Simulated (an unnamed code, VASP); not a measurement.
**One calculation of SrTaSi5Ge, two programs**

File POSCAR:

```
SrTaSi5Ge
1.0
    3.8747780000      5.0478700000      0.0000000000
    3.8747780000     -5.0478700000      0.0000000000
    3.5211830000      0.0000000000     -7.6031140000
Ge Si Sr Ta
2 10 2 2
Direct
    0.3175000000      0.6825000000      0.7500000000
    0.6825000000      0.3175000000      0.2500000000
    0.3034000000      0.8930000000      0.8873000000
    0.1070000000      0.6966000000      0.6127000000
    0.6966000000      0.1070000000      0.1127000000
    0.8930000000      0.3034000000      0.3873000000
    0.0646000000      0.9354000000      0.2500000000
    0.9354000000      0.0646000000      0.7500000000
    0.6338000000      0.7566000000      0.5891000000
    0.2434000000      0.3662000000      0.9109000000
    0.3662000000      0.2434000000      0.4109000000
    0.7566000000      0.6338000000      0.0891000000
    0.3301000000      0.6699000000      0.2500000000
    0.6699000000      0.3301000000      0.7500000000
    0.0000000000      0.0000000000      0.0000000000
    0.0000000000      0.0000000000      0.5000000000
```

File INCAR.step1:

```
SYSTEM = SrTaSi5Ge
ALGO     = Normal         ! electronic algorithm
EDIFF    = 1E-5           ! SCF threshold, eV
ENCUT    = 550            ! plane-wave cutoff, eV
GGA      = PE             ! functional
GGA_COMPAT= .FALSE.      
ISMEAR   = -1             ! smearing method
LASPH    = .TRUE.         ! aspherical terms in the spheres
LCHARG   = .FALSE.        ! write CHGCAR
LREAL    = .FALSE.        ! projectors in reciprocal space
LWAVE    = .TRUE.         ! write WAVECAR
NBANDS   = 69             ! bands
NELM     = 120            ! most SCF steps
PREC     = Accurate       ! precision mode
SIGMA    = 0.1            ! smearing width, eV
```

The input INCAR.step2:

```
SYSTEM = SrTaSi5Ge
ALGO     = Normal         ! electronic algorithm
EDIFF    = 1E-6           ! SCF threshold, eV
ENCUT    = 550            ! plane-wave cutoff, eV
GGA_COMPAT= .FALSE.      
ISIF     = 2              ! what is computed and relaxed
ISMEAR   = -1             ! smearing method
ISTART   = 1            
LASPH    = .TRUE.         ! aspherical terms in the spheres
LCHARG   = .FALSE.        ! write CHGCAR
LMIXTAU  = .TRUE.       
LREAL    = .FALSE.        ! projectors in reciprocal space
LWAVE    = .FALSE.        ! write WAVECAR
METAGGA  = R2SCAN         ! meta-GGA
NBANDS   = 69             ! bands
NELM     = 120            ! most SCF steps
PREC     = Accurate       ! precision mode
SIGMA    = 0.1            ! smearing width, eV
```

The input KPOINTS:

```
k-points
0
G
  5 5 4
  0 0 0
```

Input for the unnamed code:

```yaml
crystal:
  lattice:
    - [3.874778, 5.04787, 0.0]
    - [3.874778, -5.04787, 0.0]
    - [3.521183, 0.0, -7.603114]
  atoms:
    - { symbol: Ge, position: [0.3175, 0.6825, 0.75] }
    - { symbol: Ge, position: [0.6825, 0.3175, 0.25] }
    - { symbol: Si, position: [0.3034, 0.893, 0.8873] }
    - { symbol: Si, position: [0.107, 0.6966, 0.6127] }
    - { symbol: Si, position: [0.6966, 0.107, 0.1127] }
    - { symbol: Si, position: [0.893, 0.3034, 0.3873] }
    - { symbol: Sr, position: [0.3301, 0.6699, 0.25] }
    - { symbol: Sr, position: [0.6699, 0.3301, 0.75] }
    - { symbol: Si, position: [0.0646, 0.9354, 0.25] }
    - { symbol: Si, position: [0.9354, 0.0646, 0.75] }
    - { symbol: Ta, position: [0.0, 0.0, 0.0] }
    - { symbol: Ta, position: [0.0, 0.0, 0.5] }
    - { symbol: Si, position: [0.6338, 0.7566, 0.5891] }
    - { symbol: Si, position: [0.2434, 0.3662, 0.9109] }
    - { symbol: Si, position: [0.3662, 0.2434, 0.4109] }
    - { symbol: Si, position: [0.7566, 0.6338, 0.0891] }
  symmetry: { tolerance: 0.0003 }
kpoints:
  mp_grid: { grid: [5, 5, 4], shift: [0, 0, 0] }
magnetization:
  spin_polarized: false
scf:
  occupations: { method: fermi_dirac }
  lower_state_search: "off"
  max_iter: 200
hamiltonian:
  pseudopotentials: { kind: paw }
  xc: r2scan
basis:
  ecutwfc: 500
  fft_grid_basis: typed
output:
  forces: true
  stress: true
  eigenvalues: true
  populations: true
  elf: true
  write_potential: true
  volumetric_format: npy
  dos:
    e_range: [-12, 8]
    de: 0.05
    projected: { site_lists: { Ge: [Ge], Si: [Si], Sr: [Sr], Ta: [Ta] } }
checkpoint:
  read: saved_state
```

Alike in both runs: task single point; functional r2SCAN; k mesh 5 × 5 × 4; no spin polarisation.

```csv
,VASP,unnamed code
version,VASP 6.6.1,unnamed code
potentials or method,"VASP PAW PBE potentials, release 64 (Ge_d, Si, Sr_sv, Ta_pv)",PAW plane waves
plane-wave cutoff (eV),550,500
occupations,"fermi-dirac, width 0.1 eV",fermi-dirac
valence electrons in the cell,110,114
```

```csv
,VASP,unnamed code,unnamed code less VASP
rms of the force components (eV/Å),2.181,2.205,+0.0244
```

VASP's potentials were made for PBE, not for r2SCAN. VASP's potentials hold 110 valence electrons a cell and the unnamed code's 114, so a difference there can come from the potentials and not from the codes.

Spin-orbit coupling is off throughout.

Time and hardware:

|  | unnamed code | VASP |
| --- | --- | --- |
| wall time | 139 s | not given |
| run on | 1 thread | 1 core |
| processor | Arm Neoverse V2 | virtual AMD Turin |
| launch command | `dft run input.yaml --threads 1 --pin off --max-ram 2560MiB --backend cpu --events-out ev --progress --plain --runs-dir out` | `mpirun -np 1 vasp_std > vasp.out` |

Each time is that of a single run on a host shared with other jobs, which can slow it. A run may also have computed things that aren't shown. The unnamed code was a development build. These times show the scale of the cost.
